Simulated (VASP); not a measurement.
# ScAg3 (Fm-3m) in VASP: a series of runs, part 2 of 2

VASP 6.6.1. Earlier steps stand in the parts before.

## Step 3: Single point, LDA

This run uses another cell than the first one, of 16.68 Å³/atom.

Input file INCAR:

```
SYSTEM = ScAg3
PREC = Accurate
ENCUT = 500
EDIFF = 1E-6
ISMEAR = 1
SIGMA = 0.05
LREAL = .FALSE.
LASPH = .TRUE.
NELM = 120
ALGO = Normal
ISIF = 2
LWAVE = .FALSE.
LCHARG = .TRUE.
GGA = CA
LELF = .TRUE.
LVHAR = .TRUE.
NBANDS = 30
GGA_COMPAT = .FALSE.
```

Input file KPOINTS:

```
Automatic mesh
0
G
  6 6 6
  0 0 0
```

Input file POSCAR:

```
ScAg3
1.0
    0.0000000000      3.2192930440      3.2192930440
    3.2192930440      0.0000000000      3.2192930440
    3.2192930440      3.2192930440      0.0000000000
Sc Ag
1 3
Direct
    0.0000000000      0.0000000000      0.0000000000
    0.5000000000      0.5000000000      0.5000000000
    0.2500000000      0.2500000000      0.2500000000
    0.7500000000      0.7500000000      0.7500000000
```

Potentials or basis: VASP PAW LDA potentials, release 64 (Sc_sv, Ag).

Command:

```bash
$ cat potpaw_LDA.64/Sc_sv/POTCAR potpaw_LDA.64/Ag/POTCAR > POTCAR
$ mpirun -np 1 vasp_std > vasp.out
```

OUTCAR:

```text
SYSTEM = ScAg3
   PREC = Accurate
   ENCUT = 500
   EDIFF = 1E-6
   ISMEAR = 1
   LREAL = .FALSE.
   LASPH = .TRUE.
   NELM = 120
   ISIF = 2
   GGA = CA

 ion  position               nearest neighbor table
   1  0.000  0.000  0.000-   4 2.79   4 2.79   4 2.79   3 2.79   3 2.79   3 2.79   4 2.79   3 2.79
                             2 3.22   2 3.22   2 3.22   2 3.22   2 3.22   2 3.22
   2  0.500  0.500  0.500-   3 2.79   3 2.79   3 2.79   4 2.79   4 2.79   4 2.79   4 2.79   3 2.79
                             1 3.22   1 3.22   1 3.22   1 3.22   1 3.22   1 3.22
   3  0.250  0.250  0.250-   1 2.79   1 2.79   1 2.79   2 2.79   2 2.79   2 2.79   2 2.79   1 2.79
                             4 3.22   4 3.22   4 3.22   4 3.22   4 3.22   4 3.22
   4  0.750  0.750  0.750-   2 2.79   2 2.79   2 2.79   1 2.79   1 2.79   1 2.79   2 2.79   1 2.79
                             3 3.22   3 3.22   3 3.22   3 3.22   3 3.22   3 3.22

  LATTYP: Found a face centered cubic cell.
 ALAT       =     6.4385860880

  Lattice vectors:

 A1 = (   0.0000000000,   3.2192930440,   3.2192930440)
 A2 = (   3.2192930440,   0.0000000000,   3.2192930440)
 A3 = (   3.2192930440,   3.2192930440,   0.0000000000)

Analysis of symmetry for initial positions (statically):
=====================================================================
 Subroutine PRICEL returns:
 Original cell was already a primitive cell.

 Routine SETGRP: Setting up the symmetry group for a
 face centered cubic supercell.

 Subroutine GETGRP returns: Found 48 space group operations
 (whereof 48 operations were pure point group operations)
 out of a pool of 48 trial point group operations.

The static configuration has the point symmetry O_h .

Analysis of symmetry for dynamics (positions and initial velocities):
=====================================================================
 Subroutine PRICEL returns:
 Original cell was already a primitive cell.

 Routine SETGRP: Setting up the symmetry group for a
 face centered cubic supercell.

 Subroutine GETGRP returns: Found 48 space group operations
 (whereof 48 operations were pure point group operations)
 out of a pool of 48 trial point group operations.

The dynamic configuration has the point symmetry O_h .

 Subroutine INISYM returns: Found 48 space group operations
 (whereof 48 operations are pure point group operations),
 and found     1 'primitive' translations

----------------------------------------------------------------------------------------

                                     Primitive cell

  volume of cell :      66.7285

  direct lattice vectors                    reciprocal lattice vectors
     0.000000000  3.219293044  3.219293044    -0.155313602  0.155313602  0.155313602
     3.219293044  0.000000000  3.219293044     0.155313602 -0.155313602  0.155313602
     3.219293044  3.219293044  0.000000000     0.155313602  0.155313602 -0.155313602

  length of vectors
     4.552767884  4.552767884  4.552767884     0.269011051  0.269011051  0.269011051

  position of ions in fractional coordinates (direct lattice)
     0.000000000  0.000000000  0.000000000
     0.500000000  0.500000000  0.500000000
     0.250000000  0.250000000  0.250000000
     0.750000000  0.750000000  0.750000000

  ion indices of the primitive-cell ions
   primitive index   ion index
                 1           1
                 2           2
                 3           3
                 4           4

[... 28 lines left out ...]
  0.000000  0.000000  0.000000      1.000000
  0.166667  0.000000  0.000000      8.000000
  0.333333  0.000000  0.000000      8.000000
  0.500000  0.000000  0.000000      4.000000
  0.166667  0.166667  0.000000      6.000000
  0.333333  0.166667  0.000000     24.000000
[... 8 lines left out ...]
 -0.333333  0.333333  0.166667     24.000000
 -0.333333  0.500000  0.166667     12.000000
   k-points           NKPTS =     16   k-points in BZ     NKDIM =     16   number of bands    NBANDS=     30
   number of dos      NEDOS =    301   number of ions     NIONS =      4
   total plane-waves  NPLWV =  46656
   dimension x,y,z NGX =    36 NGY =   36 NGZ =   36
   dimension x,y,z NGXF=    72 NGYF=   72 NGZF=   72
   ions per type =               1   3
   NGX,Y,Z   is equivalent  to a cutoff of  13.15, 13.15, 13.15 a.u.
   NGXF,Y,Z  is equivalent  to a cutoff of  26.29, 26.29, 26.29 a.u.
 SYSTEM =  ScAg3
   PREC   = accura    normal or accurate (medium, high low for compatibility)
   ISTART =      0    job   : 0-new  1-cont  2-samecut
   ICHARG =      2    charge: 1-file 2-atom 10-const
   ISPIN  =      1    spin polarized calculation?
   LNONCOLLINEAR =      F non collinear calculations
   LSORBIT =      F    spin-orbit coupling
   LASPH  =      T    aspherical Exc in radial PAW
   ENCUT  =  500.0 eV  36.75 Ry    6.06 a.u.   8.30  8.30  8.30*2*pi/ulx,y,z
   NELM   =    120;   NELMIN=  2; NELMDL= -5     # of ELM steps
   EDIFF  = 0.1E-05   stopping-criterion for ELM
   LREAL  =      F    real-space projection
   EDIFFG = 0.1E-04   stopping-criterion for IOM
   NSW    =      0    number of steps for IOM
   IBRION =     -1    ionic relax: 0-MD 1-quasi-New 2-CG
   NFREE  =      0    steps in history (QN), initial steepest desc. (CG)
   ISIF   =      2    stress and relaxation
   ISYM   =      2    0-nonsym 1-usesym 2-fastsym
   POTIM  = 0.5000    time-step for ionic-motion
   TEBEG  =    0.0;   TEEND  =   0.0 temperature during run
   PSTRESS=    0.0 pullay stress
   NELECT =      44.0000    total number of electrons
   NUPDOWN=      -1.0000    fix difference up-down
   EMIN   =  10.00;   EMAX   =-10.00  energy-range for DOS
   EFERMI =   0.00;   METHOD = LEGACY
   ISMEAR =     1;   SIGMA  =   0.05  broadening in eV -4-tet -1-fermi 0-gaus
   EFERMI_NEDOS =   21; number of points for ismear=-14 and -15
   IALGO  =     38    algorithm
   IMIX   =      4    mixing-type and parameters
     AMIX     =   0.40;   BMIX     =  1.00
     AMIX_MAG =   1.60;   BMIX_MAG =  1.00
  volume/ion in A,a.u.               =      16.68       112.58
  Fermi-wavevector in a.u.,A,eV,Ry     =   1.424914  2.692696 27.624982  2.030379
  Thomas-Fermi vector in A             =   2.545354
   LORBIT       =      0    0 simple, 1 ext, 2 COOP (PROOUT), +10 PAW based schemes
   GGA     = CA    functional components
   LHFCALC =     F    Hartree Fock is set to
   AEXX    =    0.0000 exact exchange contribution
   IVDW    =     0    specifies the selected vdW correction
   LEPSILON=     F    determine dielectric tensor
   LRPA    =     F    only Hartree local field effects (RPA)
 non-spin polarized calculation
 Methfessel and Paxton  Order N= 1 SIGMA  =   0.05
  energy-cutoff  :      500.00
  volume of cell :       66.73
 maximum number of plane-waves:      1711
 NGX is ok and might be reduce to    36

 number of electron      43.9999994 magnetization

 Free energy of the ion-electron system (eV)
  ---------------------------------------------------
  ext. energy  EPLUGINS =         0.00000000
  ---------------------------------------------------
  free energy    TOTEN  =       -18.92164223 eV

  energy without entropy =      -18.92080995  energy(sigma->0) =      -18.92136480

 E-fermi :   8.2873     XC(G=0): -12.5215

 val. band max:        8.2505210065   @ k =   0.5000   0.5000   0.0000
 cond. band min:       8.2929465489   @ k =   0.5000   0.3333   0.0000
 fundamental gap:      0.0424255424
 Fermi energy:         8.2872817290

 k-point     1 :       0.0000    0.0000    0.0000
  band No.  band energies     occupation
      1     -40.9379      2.00000
      2     -19.9368      2.00000
      3     -19.9368      2.00000
      4     -19.9368      2.00000
      5       0.3924      2.00000
      6       1.6828      2.00000
[... 517 lines left out ...]
     29      15.4856      0.00000
     30      15.5153      0.00000

------------------------ aborting loop because EDIFF is reached ----------------------------------------

  FORCE on cell =-STRESS in cart. coord.  units (eV):
  Direction    XX          YY          ZZ          XY          YZ          ZX
  --------------------------------------------------------------------------------------
  -------------------------------------------------------------------------------------
  Total        1.1805961      1.1805961      1.1805961     -0.0000000      0.0000000     -0.0000000
  in kB       28.3465625     28.3465625     28.3465625     -0.0000000      0.0000000     -0.0000000
  external PRESSURE =      28.3465625 kB  Pullay stress =       0.0000000 kB

 VOLUME and BASIS-vectors are now :
 -----------------------------------------------------------------------------
  energy-cutoff  :      500.00
  volume of cell :       66.73
      direct lattice vectors                 reciprocal lattice vectors
     0.000000000  3.219293044  3.219293044    -0.155313602  0.155313602  0.155313602
     3.219293044  0.000000000  3.219293044     0.155313602 -0.155313602  0.155313602
     3.219293044  3.219293044  0.000000000     0.155313602  0.155313602 -0.155313602

 POSITION                                       TOTAL-FORCE (eV/Angst)
 -----------------------------------------------------------------------------------
      0.00000      0.00000      0.00000        -0.000000      0.000000     -0.000000
      3.21929      3.21929      3.21929        -0.000000      0.000000     -0.000000
      1.60965      1.60965      1.60965        -0.000000     -0.000000     -0.000000
      4.82894      4.82894      4.82894         0.000000      0.000000      0.000000
 -----------------------------------------------------------------------------------
    total drift:                                0.000000      0.000000      0.000000

  FREE ENERGIE OF THE ION-ELECTRON SYSTEM (eV)
  ---------------------------------------------------
  free  energy   TOTEN  =       -18.9216422305 eV

  energy  without entropy=      -18.9208099534  energy(sigma->0) =      -18.92136480
```

It took 36 s on 1 thread of Intel Xeon 8481C, shared host; peak memory 0.18 GiB.

What came out:

```yaml
Free_energy: -18.9216 eV
Pressure: 2.8 GPa
Band_gap_on_the_k_mesh: zero (bands 22 and 23 overlap by 1.82 eV)
```

The gap in the log of VASP goes by the Fermi energy; the results here count the filled bands.